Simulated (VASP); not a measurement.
# TmO4: single point with PBE

The system is TmO4.

```xyz
5
Lattice="3.9460 0.0000 0.0000 0.0000 3.9460 0.0000 0.0000 0.0000 3.9460" Properties=species:S:1:pos:R:3 pbc="T T T"
Tm    1.9730    1.9730    1.9730
O     0.0000    0.0000    0.0000
O     1.9730    1.9730    0.0000
O     1.9730    0.0000    1.9730
O     0.0000    1.9730    1.9730
```

```
Program                : VASP 6.6.1
Task                   : single point
Functional             : PBE
Potentials or basis    : VASP PAW PBE potentials, release 64 (Tm, O)
Cutoff                 : 520 eV
k mesh                 : 4 × 4 × 4
Occupations            : gaussian, width 0.1 eV
Spin                   : no spin polarisation
Dipole correction      : no
Further INCAR settings : ALGO = Normal; EDIFF = 1e-06; NBANDS = 32
```

| Quantity | Value |
| --- | --- |
| Pressure | 23.1 GPa |

Levels at points of the mesh, in eV from the Fermi level:
| k point | band 20 | band 21 | band 22 | band 23 | band 24 | band 25 | band 26 | band 27 | band 28 | band 29 |
| --- | --- | --- | --- | --- | --- | --- | --- | --- | --- | --- |
| (0.00, 0.00, 0.00) | 0.09 | 0.09 | 0.29 | 0.29 | 0.29 | 1.26 | 1.26 | 1.26 | 7.47 | 7.47 |
| (0.50, 0.00, 0.00) | -0.32 | -0.32 | -0.28 | -0.09 | -0.09 | 0.00 | 1.17 | 1.17 | 7.66 | 9.87 |
| (0.50, 0.50, 0.00) | -0.75 | -0.62 | -0.62 | -0.43 | -0.11 | 0.44 | 0.44 | 1.03 | 9.92 | 9.92 |
| (0.50, 0.50, 0.50) | -0.76 | -0.57 | -0.10 | -0.10 | -0.10 | 0.12 | 0.12 | 0.12 | 11.87 | 11.87 |

Run time: 42 s on 1 thread of Intel(R) Xeon(R) Platinum 8559C (Emerald Rapids), with other jobs on the host, peak memory 0.18 GiB.

Caveat: the k points lie up to 0.40 Å⁻¹ apart; spin-orbit coupling is left out, which moves the levels of the heavy elements; an odd number of electrons without spin polarisation forces a metal; a magnetic or distorted state may lie lower; the run has no spin polarisation; without U or exact exchange the f levels are misplaced, which can close gaps and shift moments and volumes. Spin polarisation is off, so any magnetic state and its effect on volume and gap are missing.
